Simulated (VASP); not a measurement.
Wanted: the native input for a VASP 6.6.1 run.

```yaml
Task: single point
Functional: PBE
Potentials_or_basis: VASP PAW PBE potentials, release 64 (Bi_d, Se)
Cutoff: 500 eV
k_mesh: 3 × 3 × 3
Occupations: gaussian, width 0.2 eV
Spin: no spin polarisation
Dipole_correction: no
Further_INCAR_settings: ALGO = Normal; EDIFF = 1e-06; NBANDS = 50
```

The structure of BiSe4 lies in POSCAR:

```
BiSe4
1.0
   -4.6584402412      4.6584402412      3.2372964427
    4.6584402412     -4.6584402412      3.2372964427
    4.6584402412      4.6584402412     -3.2372964427
Bi Se
2 8
Direct
    0.7500000000      0.2500000000      0.5000000000
    0.0000000000      0.0000000000      0.0000000000
    0.6098395971      0.7867556818      0.1769160847
    0.5670764876      0.3901604029      0.1769160847
    0.6098395971      0.4329235124      0.8230839153
    0.2132443182      0.3901604029      0.8230839153
    0.1401604029      0.8170764876      0.6769160847
    0.1829235124      0.8598395971      0.3230839153
    0.1401604029      0.4632443182      0.3230839153
    0.5367556818      0.8598395971      0.6769160847
```

The input as run:

INCAR

```
ALGO = Normal ; EDIFF = 1E-6
ENCUT = 500 ; GGA = PE
GGA_COMPAT = F ; ISIF = 2
ISMEAR = 0 ; LASPH = T
LCHARG = T ; LELF = T
LREAL = F ; LVHAR = T
LWAVE = F ; NBANDS = 50
NELM = 120 ; PREC = Accurate
SIGMA = 0.2
```

KPOINTS

```
k-points
0
Gamma
  3 3 3
```

Potentials or basis: VASP PAW PBE potentials, release 64 (Bi_d, Se).

The run is started by

```console
$ cat potpaw_PBE.64/Bi_d/POTCAR potpaw_PBE.64/Se/POTCAR > POTCAR
$ mpirun -np 1 vasp_std > vasp.out
```

It gave:

```json
{"Pressure": "-0.2 GPa", "Largest force": "0.021 eV/Å", "Band gap on the k mesh": "zero (bands 39 and 40 overlap by 0.02 eV)"}
```

Caveat: the k points lie up to 0.39 Å⁻¹ apart; spin-orbit coupling is left out, which moves the levels of the heavy elements.

Wall time 3.7 min on 1 thread of Intel(R) Xeon(R) Processor (Emerald Rapids) (shared host), peak memory 0.41 GiB.
